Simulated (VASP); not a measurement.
# CsPbCl3 (Pm-3m) in VASP: a series of runs

The runs below take CsPbCl3 through single point, with r2SCAN, PBE.

All numbers are computed with VASP 6.6.1; they aren't measurements. Logs are shortened: lines on timing, memory, paths and dates and some standing lists are left out, and cuts for length are marked.

## Step 1: The cell of the first run

Symmetry: Pm-3m, No. 221, cubic system. Conventional cell: a = 5.561 Å, b = 5.561 Å, c = 5.561 Å, α = 90.00°, β = 90.00°, γ = 90.00°. Cs (site symmetry m-3m) has 12 Cl at 3.93 Å and 8 Pb at 4.82 Å within 5.2 Å. Within 3.7 Å of Pb (site symmetry m-3m) lie 6 Cl at 2.78 Å. Within 3.7 Å of Cl (site symmetry 4/mmm) lie 2 Pb at 2.78 Å.

## Step 2: Single point, r2SCAN (34.40 Å³/atom)

POSCAR

```
CsPbCl3
1.0
    5.5611807043      0.0000000000      0.0000000000
    0.0000000000      5.5611807043      0.0000000000
    0.0000000000      0.0000000000      5.5611807043
Cs Pb Cl
1 1 3
Direct
    0.0000000000      0.0000000000      0.0000000000
    0.5000000000      0.5000000000      0.5000000000
    0.5000000000      0.5000000000      0.0000000000
    0.5000000000      0.0000000000      0.5000000000
    0.0000000000      0.5000000000      0.5000000000
```

INCAR.step1

```
SYSTEM = CsPbCl3
PREC = Accurate
ENCUT = 520
ISMEAR = 0
SIGMA = 0.01
LREAL = .FALSE.
LASPH = .TRUE.
NELM = 80
NBANDS = 30
GGA = PE
ALGO = Normal
EDIFF = 1E-4
LWAVE = .TRUE.
LCHARG = .FALSE.
```

INCAR.step2

```
SYSTEM = CsPbCl3
PREC = Accurate
ENCUT = 520
EDIFF = 1E-6
ISMEAR = 0
SIGMA = 0.01
LREAL = .FALSE.
LASPH = .TRUE.
NELM = 80
ALGO = Normal
ISIF = 2
LWAVE = .FALSE.
LCHARG = .FALSE.
METAGGA = R2SCAN
LMIXTAU = .TRUE.
NBANDS = 30
ISTART = 1
```

KPOINTS

```
Automatic mesh
0
G
  4 4 4
  0 0 0
```

Potentials or basis: VASP PAW PBE potentials, release 64 (Cs_sv, Pb_d, Cl).

Command:

```sh
> cat potpaw_PBE.64/Cs_sv/POTCAR potpaw_PBE.64/Pb_d/POTCAR potpaw_PBE.64/Cl/POTCAR > POTCAR
> cp INCAR.step1 INCAR
> mpirun -np 1 vasp_std > vasp.out
> cp INCAR.step2 INCAR
> mpirun -np 1 vasp_std > vasp.out
```

OUTCAR:

```text
SYSTEM = CsPbCl3
   PREC = Accurate
   ENCUT = 520
   EDIFF = 1E-6
   ISMEAR = 0
   LREAL = .FALSE.
   LASPH = .TRUE.
   NELM = 80
   ISIF = 2
   METAGGA = R2SCAN
   ISTART = 1

 ion  position               nearest neighbor table
   1  0.000  0.000  0.000-
   2  0.500  0.500  0.500-   3 2.78   4 2.78   5 2.78   3 2.78   4 2.78   5 2.78
   3  0.500  0.500  0.000-   2 2.78   2 2.78
   4  0.500  0.000  0.500-   2 2.78   2 2.78
   5  0.000  0.500  0.500-   2 2.78   2 2.78

  LATTYP: Found a simple cubic cell.
 ALAT       =     5.5611807043

  Lattice vectors:

 A1 = (   5.5611807043,   0.0000000000,   0.0000000000)
 A2 = (   0.0000000000,   5.5611807043,   0.0000000000)
 A3 = (   0.0000000000,   0.0000000000,   5.5611807043)

Analysis of symmetry for initial positions (statically):
=====================================================================
 Subroutine PRICEL returns:
 Original cell was already a primitive cell.

 Routine SETGRP: Setting up the symmetry group for a
 simple cubic supercell.

 Subroutine GETGRP returns: Found 48 space group operations
 (whereof 48 operations were pure point group operations)
 out of a pool of 48 trial point group operations.

The static configuration has the point symmetry O_h .

Analysis of symmetry for dynamics (positions and initial velocities):
=====================================================================
 Subroutine PRICEL returns:
 Original cell was already a primitive cell.

 Routine SETGRP: Setting up the symmetry group for a
 simple cubic supercell.

 Subroutine GETGRP returns: Found 48 space group operations
 (whereof 48 operations were pure point group operations)
 out of a pool of 48 trial point group operations.

The dynamic configuration has the point symmetry O_h .

 Subroutine INISYM returns: Found 48 space group operations
 (whereof 48 operations are pure point group operations),
 and found     1 'primitive' translations

----------------------------------------------------------------------------------------

                                     Primitive cell

  volume of cell :     171.9891

  direct lattice vectors                    reciprocal lattice vectors
     5.561180704  0.000000000  0.000000000     0.179817930  0.000000000  0.000000000
     0.000000000  5.561180704  0.000000000     0.000000000  0.179817930  0.000000000
     0.000000000  0.000000000  5.561180704     0.000000000  0.000000000  0.179817930

  length of vectors
     5.561180704  5.561180704  5.561180704     0.179817930  0.179817930  0.179817930

  position of ions in fractional coordinates (direct lattice)
     0.000000000  0.000000000  0.000000000
     0.500000000  0.500000000  0.500000000
     0.500000000  0.500000000  0.000000000
     0.500000000  0.000000000  0.500000000
     0.000000000  0.500000000  0.500000000

  ion indices of the primitive-cell ions
   primitive index   ion index
                 1           1
                 2           2
                 3           3
                 4           4
                 5           5

----------------------------------------------------------------------------------------

 KPOINTS: Automatic mesh

Automatic generation of k-mesh.
 Grid dimensions read from file:
 generate k-points for:    4    4    4

 Generating k-lattice:

  Cartesian coordinates                     Fractional coordinates (reciprocal lattice)
     0.044954482  0.000000000  0.000000000     0.250000000  0.000000000  0.000000000
     0.000000000  0.044954482  0.000000000     0.000000000  0.250000000  0.000000000
     0.000000000  0.000000000  0.044954482     0.000000000  0.000000000  0.250000000

  Length of vectors
     0.044954482  0.044954482  0.044954482

  Shift w.r.t. Gamma in fractional coordinates (k-lattice)
     0.000000000  0.000000000  0.000000000

 Subroutine IBZKPT returns following result:
 ===========================================

 Found     10 irreducible k-points:

 Following reciprocal coordinates:
            Coordinates               Weight
  0.000000  0.000000  0.000000      1.000000
  0.250000  0.000000  0.000000      6.000000
  0.500000  0.000000  0.000000      3.000000
  0.250000  0.250000  0.000000     12.000000
  0.500000  0.250000  0.000000     12.000000
  0.500000  0.500000  0.000000      3.000000
  0.250000  0.250000  0.250000      8.000000
  0.500000  0.250000  0.250000     12.000000
  0.500000  0.500000  0.250000      6.000000
  0.500000  0.500000  0.500000      1.000000
   k-points           NKPTS =     10   k-points in BZ     NKDIM =     10   number of bands    NBANDS=     30
   number of dos      NEDOS =    301   number of ions     NIONS =      5
   total plane-waves  NPLWV =  74088
   dimension x,y,z NGX =    42 NGY =   42 NGZ =   42
   dimension x,y,z NGXF=    84 NGYF=   84 NGZF=   84
   ions per type =               1   1   3
   NGX,Y,Z   is equivalent  to a cutoff of  12.56, 12.56, 12.56 a.u.
   NGXF,Y,Z  is equivalent  to a cutoff of  25.11, 25.11, 25.11 a.u.
 SYSTEM =  CsPbCl3
   PREC   = accura    normal or accurate (medium, high low for compatibility)
   ISTART =      1    job   : 0-new  1-cont  2-samecut
   ICHARG =      0    charge: 1-file 2-atom 10-const
   ISPIN  =      1    spin polarized calculation?
   LNONCOLLINEAR =      F non collinear calculations
   LSORBIT =      F    spin-orbit coupling
   LASPH  =      T    aspherical Exc in radial PAW
   ENCUT  =  520.0 eV  38.22 Ry    6.18 a.u.  10.34 10.34 10.34*2*pi/ulx,y,z
   NELM   =     80;   NELMIN=  2; NELMDL=  0     # of ELM steps
   EDIFF  = 0.1E-05   stopping-criterion for ELM
   LREAL  =      F    real-space projection
   EDIFFG = 0.1E-04   stopping-criterion for IOM
   NSW    =      0    number of steps for IOM
   IBRION =     -1    ionic relax: 0-MD 1-quasi-New 2-CG
   NFREE  =      0    steps in history (QN), initial steepest desc. (CG)
   ISIF   =      2    stress and relaxation
   ISYM   =      2    0-nonsym 1-usesym 2-fastsym
   POTIM  = 0.5000    time-step for ionic-motion
   TEBEG  =    0.0;   TEEND  =   0.0 temperature during run
   PSTRESS=    0.0 pullay stress
   NELECT =      44.0000    total number of electrons
   NUPDOWN=      -1.0000    fix difference up-down
   EMIN   =  10.00;   EMAX   =-10.00  energy-range for DOS
   EFERMI =   0.00;   METHOD = LEGACY
   ISMEAR =     0;   SIGMA  =   0.01  broadening in eV -4-tet -1-fermi 0-gaus
   EFERMI_NEDOS =   21; number of points for ismear=-14 and -15
   IALGO  =     38    algorithm
   IMIX   =      4    mixing-type and parameters
     AMIX     =   0.40;   BMIX     =  1.00
     AMIX_MAG =   1.60;   BMIX_MAG =  1.00
  volume/ion in A,a.u.               =      34.40       232.13
  Fermi-wavevector in a.u.,A,eV,Ry     =   1.039263  1.963922 14.695206  1.080067
  Thomas-Fermi vector in A             =   2.173785
   LORBIT       =      0    0 simple, 1 ext, 2 COOP (PROOUT), +10 PAW based schemes
   METAGGA = R2SCAN    functional components
   LHFCALC =     F    Hartree Fock is set to
   AEXX    =    0.0000 exact exchange contribution
   IVDW    =     0    specifies the selected vdW correction
   LEPSILON=     F    determine dielectric tensor
   LRPA    =     F    only Hartree local field effects (RPA)
 non-spin polarized calculation
 Gauss-broadening in eV      SIGMA  =   0.01
  energy-cutoff  :      520.00
  volume of cell :      171.99
 maximum number of plane-waves:      4680
 NGX is ok and might be reduce to    42

 number of electron      43.9999986 magnetization

 Free energy of the ion-electron system (eV)
  ---------------------------------------------------
  ext. energy  EPLUGINS =         0.00000000
  ---------------------------------------------------
  free energy    TOTEN  =      -108.11211441 eV

  energy without entropy =     -108.11211441  energy(sigma->0) =     -108.11211441

 E-fermi :   2.0015     XC(G=0):  -8.3651

 val. band max:        1.9224159056   @ k =   0.5000   0.5000   0.5000
 cond. band min:       4.1108610058   @ k =   0.5000   0.5000   0.5000
 fundamental gap:      2.1884451001
 Fermi energy:         2.0014698402

 k-point     1 :       0.0000    0.0000    0.0000
  band No.  band energies     occupation
      1     -20.2492      2.00000
      2     -15.6640      2.00000
      3     -15.6640      2.00000
      4     -15.3351      2.00000
      5     -15.3351      2.00000
      6     -15.3351      2.00000
[... 22 lines left out ...]
     29       8.6253      0.00000
     30       8.6253      0.00000

 k-point     2 :       0.2500    0.0000    0.0000
  band No.  band energies     occupation
      1     -20.2478      2.00000
      2     -15.6638      2.00000
      3     -15.5961      2.00000
      4     -15.3361      2.00000
      5     -15.3361      2.00000
      6     -15.3351      2.00000
[... 22 lines left out ...]
     29       7.5807      0.00000
     30       8.6866      0.00000

 k-point     3 :       0.5000    0.0000    0.0000
  band No.  band energies     occupation
      1     -20.2464      2.00000
      2     -15.6636      2.00000
      3     -15.5250      2.00000
      4     -15.3370      2.00000
      5     -15.3370      2.00000
      6     -15.3351      2.00000
[... 22 lines left out ...]
     29       7.9410      0.00000
     30       9.1214      0.00000

 k-point     4 :       0.2500    0.2500    0.0000
  band No.  band energies     occupation
      1     -20.2465      2.00000
      2     -15.6318      2.00000
      3     -15.5545      2.00000
      4     -15.3370      2.00000
      5     -15.3361      2.00000
      6     -15.3361      2.00000
[... 154 lines left out ...]
     29       8.4499      0.00000
     30       8.5037      0.00000

 k-point     9 :       0.5000    0.5000    0.2500
  band No.  band energies     occupation
      1     -20.2432      2.00000
      2     -15.5150      2.00000
      3     -15.4167      2.00000
      4     -15.3389      2.00000
      5     -15.3379      2.00000
      6     -15.3379      2.00000
[... 22 lines left out ...]
     29       8.0525      0.00000
     30       8.4428      0.00000

 k-point    10 :       0.5000    0.5000    0.5000
  band No.  band energies     occupation
      1     -20.2423      2.00000
      2     -15.4167      2.00000
      3     -15.4167      2.00000
      4     -15.3389      2.00000
      5     -15.3389      2.00000
      6     -15.3389      2.00000
[... 22 lines left out ...]
     29       7.7961      0.00000
     30       9.0548      0.00000

------------------------ aborting loop because EDIFF is reached ----------------------------------------

  FORCE on cell =-STRESS in cart. coord.  units (eV):
  Direction    XX          YY          ZZ          XY          YZ          ZX
  --------------------------------------------------------------------------------------
  -------------------------------------------------------------------------------------
  Total        1.9032861      1.9032861      1.9032861      0.0000000     -0.0000000     -0.0000000
  in kB       17.7302003     17.7302003     17.7302003      0.0000000     -0.0000000     -0.0000000
  external PRESSURE =      17.7302003 kB  Pullay stress =       0.0000000 kB

 VOLUME and BASIS-vectors are now :
 -----------------------------------------------------------------------------
  energy-cutoff  :      520.00
  volume of cell :      171.99
      direct lattice vectors                 reciprocal lattice vectors
     5.561180704  0.000000000  0.000000000     0.179817930  0.000000000  0.000000000
     0.000000000  5.561180704  0.000000000     0.000000000  0.179817930  0.000000000
     0.000000000  0.000000000  5.561180704     0.000000000  0.000000000  0.179817930

 POSITION                                       TOTAL-FORCE (eV/Angst)
 -----------------------------------------------------------------------------------
      0.00000      0.00000      0.00000         0.000000      0.000000      0.000000
      2.78059      2.78059      2.78059         0.000000      0.000000      0.000000
      2.78059      2.78059      0.00000         0.000000      0.000000      0.000000
      2.78059      0.00000      2.78059         0.000000      0.000000      0.000000
      0.00000      2.78059      2.78059         0.000000      0.000000      0.000000
 -----------------------------------------------------------------------------------
    total drift:                                0.000000     -0.000000     -0.000000

  FREE ENERGIE OF THE ION-ELECTRON SYSTEM (eV)
  ---------------------------------------------------
  free  energy   TOTEN  =      -108.1121144113 eV

  energy  without entropy=     -108.1121144113  energy(sigma->0) =     -108.11211441
```

Run time: 1.9 min. Hardware: 1 thread of Intel Xeon 8481C, shared host; peak memory 0.31 GiB.

What came out:

```
Free energy            : -108.1121 eV
Pressure               : 1.8 GPa
Band gap on the k mesh : 2.19 eV
```

Caveat: the PAW data sets were made with another functional, which shifts forces and pressure a little; spin-orbit coupling is left out, which moves the levels of the heavy elements. A k mesh can miss the band edges.

## Step 3: Single point, PBE (38.82 Å³/atom)

This run uses another cell than the first one, of 38.82 Å³/atom.

INCAR

```
PREC     = Accurate       # precision mode
ENCUT    = 520            # plane-wave cutoff, eV
EDIFF    = 1E-6           # SCF threshold, eV
ISMEAR   = 0              # smearing method
SIGMA    = 0.01           # smearing width, eV
LREAL    = F              # projectors in reciprocal space
LASPH    = T              # aspherical terms in the spheres
NELM     = 80             # most SCF steps
ALGO     = Normal         # electronic algorithm
ISIF     = 2              # what is computed and relaxed
LWAVE    = F              # write WAVECAR
LCHARG   = T              # write CHGCAR
GGA      = PE             # functional
LELF     = T              # ELF
LVHAR    = T            
NBANDS   = 30             # bands
```

KPOINTS

```
Automatic mesh
0
Gamma
  4 4 4
```

Changes to POSCAR since step 2:

```diff
@@ -2,5 +2,5 @@
 1.0
-    5.5611807043      0.0000000000      0.0000000000
-    0.0000000000      5.5611807043      0.0000000000
-    0.0000000000      0.0000000000      5.5611807043
+    5.7899409211      0.0000000000      0.0000000000
+    0.0000000000      5.7899409211      0.0000000000
+    0.0000000000      0.0000000000      5.7899409211
 Cs Pb Cl
```

Potentials or basis: VASP PAW PBE potentials, release 64 (Cs_sv, Pb_d, Cl).

Command:

```sh
> cat potpaw_PBE.64/Cs_sv/POTCAR potpaw_PBE.64/Pb_d/POTCAR potpaw_PBE.64/Cl/POTCAR > POTCAR
> mpirun -np 1 vasp_std > vasp.out
```

It took 37 s on 1 thread of Intel Xeon 8481C, shared host; peak memory 0.34 GiB.

It converged, with:

* Free energy: -17.5413 eV
* Pressure: -0.6 GPa
* Band gap on the k mesh: 2.31 eV

Levels at points of the mesh, in eV from the valence-band top:
| k point | band 19 | band 20 | band 21 | band 22 | band 23 | band 24 | band 25 | band 26 |
| --- | --- | --- | --- | --- | --- | --- | --- | --- |
| (0.00, 0.00, 0.00) | -1.92 | -1.85 | -1.85 | -1.85 | 3.79 | 4.92 | 4.92 | 5.80 |
| (0.50, 0.00, 0.00) | -2.00 | -1.92 | -1.92 | -1.33 | 3.18 | 5.10 | 5.40 | 5.40 |
| (0.50, 0.50, 0.00) | -2.07 | -2.07 | -1.57 | -0.65 | 2.79 | 2.79 | 5.06 | 5.84 |
| (0.50, 0.50, 0.50) | -1.56 | -1.56 | -1.56 | 0.00 | 2.31 | 2.31 | 2.31 | 5.55 |

Caveat: spin-orbit coupling is left out, which moves the levels of the heavy elements. A k mesh can miss the band edges.

## Step 4: Single point, PBE (35.43 Å³/atom)

This run uses another cell than the first one, of 35.43 Å³/atom.

INCAR

```
  PREC = Accurate
  ENCUT = 520
  EDIFF = 1E-6
  ISMEAR = 0
  SIGMA = 0.01
  LREAL = False
  LASPH = True
  NELM = 100
  ALGO = Normal
  ISIF = 2
  LWAVE = False
  LCHARG = False
  GGA = PE
  NBANDS = 30
```

KPOINTS

```
regular mesh
0
Gamma
  4 4 4
```

Changes to POSCAR since step 3:

```diff
@@ -2,5 +2,5 @@
 1.0
-    5.7899409211      0.0000000000      0.0000000000
-    0.0000000000      5.7899409211      0.0000000000
-    0.0000000000      0.0000000000      5.7899409211
+    5.6161367655      0.0000000000      0.0000000000
+    0.0000000000      5.6161367655      0.0000000000
+    0.0000000000      0.0000000000      5.6161367655
 Cs Pb Cl
```

Command:

```sh
> cat potpaw_PBE.64/Cs_sv/POTCAR potpaw_PBE.64/Pb_d/POTCAR potpaw_PBE.64/Cl/POTCAR > POTCAR
> mpirun -np 1 vasp_std > vasp.out
```

It took 68 s on 1 thread of Intel Xeon (Emerald Rapids), shared host; peak memory 0.27 GiB.

It converged, with:

* Free energy: -17.4900 eV
* Pressure: 1.6 GPa
* Band gap on the k mesh: 1.96 eV

Levels at points of the mesh, in eV from the valence-band top:
| k point | band 20 | band 21 | band 22 | band 23 | band 24 | band 25 |
| --- | --- | --- | --- | --- | --- | --- |
| (0.00, 0.00, 0.00) | -2.50 | -2.50 | -2.50 | 3.37 | 4.32 | 4.32 |
| (0.50, 0.00, 0.00) | -2.60 | -2.60 | -1.67 | 3.04 | 4.71 | 5.22 |
| (0.50, 0.50, 0.00) | -2.72 | -2.19 | -0.81 | 2.54 | 2.54 | 4.95 |
| (0.50, 0.50, 0.50) | -2.18 | -2.18 | 0.00 | 1.96 | 1.96 | 1.96 |

Caveat: spin-orbit coupling is left out, which moves the levels of the heavy elements. A k mesh can miss the band edges.

## Step 5: Single point, PBE

This run uses another cell than the first one, of 36.59 Å³/atom.

INCAR

```
SYSTEM = CsPbCl3
ALGO = Normal ; EDIFF = 1E-6
ENCUT = 520 ; GGA = PE
ISIF = 2 ; ISMEAR = 0
LASPH = .TRUE. ; LCHARG = .TRUE.
LELF = .TRUE. ; LREAL = .FALSE.
LVHAR = .TRUE. ; LWAVE = .FALSE.
NBANDS = 30 ; NELM = 80
PREC = Accurate ; SIGMA = 0.01
```

KPOINTS

```
k-points
0
G
  4 4 4
  0 0 0
```

Changes to POSCAR since step 4:

```diff
@@ -2,5 +2,5 @@
 1.0
-    5.6161367655      0.0000000000      0.0000000000
-    0.0000000000      5.6161367655      0.0000000000
-    0.0000000000      0.0000000000      5.6161367655
+    5.6770718315      0.0000000000      0.0000000000
+    0.0000000000      5.6770718315      0.0000000000
+    0.0000000000      0.0000000000      5.6770718315
 Cs Pb Cl
```

Command:

```sh
> cat potpaw_PBE.64/Cs_sv/POTCAR potpaw_PBE.64/Pb_d/POTCAR potpaw_PBE.64/Cl/POTCAR > POTCAR
> mpirun -np 1 vasp_std > vasp.out
```

Wall time 72 s (1 thread of Intel Xeon (Emerald Rapids), shared host); peak memory 0.27 GiB.

The run converged. Its results:

* Free energy: -17.5347 eV
* Pressure: 0.7 GPa
* Band gap on the k mesh: 2.10 eV

Levels at points of the mesh, in eV from the valence-band top:
| k point | band 18 | band 19 | band 20 | band 21 | band 22 | band 23 | band 24 | band 25 | band 26 | band 27 |
| --- | --- | --- | --- | --- | --- | --- | --- | --- | --- | --- |
| (0.00, 0.00, 0.00) | -2.34 | -2.34 | -2.25 | -2.25 | -2.25 | 3.53 | 4.55 | 4.55 | 5.45 | 5.45 |
| (0.50, 0.00, 0.00) | -2.44 | -2.44 | -2.35 | -2.35 | -1.55 | 3.10 | 4.86 | 5.38 | 5.38 | 5.40 |
| (0.50, 0.50, 0.00) | -2.52 | -2.52 | -2.50 | -1.96 | -0.75 | 2.64 | 2.64 | 5.00 | 5.57 | 5.87 |
| (0.50, 0.50, 0.50) | -2.50 | -1.95 | -1.95 | -1.95 | 0.00 | 2.10 | 2.10 | 2.10 | 5.30 | 5.76 |

Caveat: spin-orbit coupling is left out, which moves the levels of the heavy elements.

## Step 6: Overview

```tsv
level	cell	gap on the mesh (eV)	pressure (GPa)
r2SCAN	a = 5.561 Å, 5 atoms	2.19	1.8
PBE	a = 5.790 Å, 5 atoms	2.31	-0.6
PBE	a = 5.616 Å, 5 atoms	1.96	1.6
PBE	a = 5.677 Å, 5 atoms	2.10	0.7
```

Alike in all rows: task single point; potentials or basis VASP PAW PBE potentials, release 64 (Cs_sv, Pb_d, Cl); no spin polarisation; k mesh 4 × 4 × 4; cutoff (eV) 520; smearing gaussian 0.01 eV.

Caveats: spin-orbit coupling is left out, which moves the levels of the heavy elements; the PAW data sets were made with another functional, which shifts forces and pressure a little (at least some runs).

Absolute energies hang on the potentials; compare differences alone.
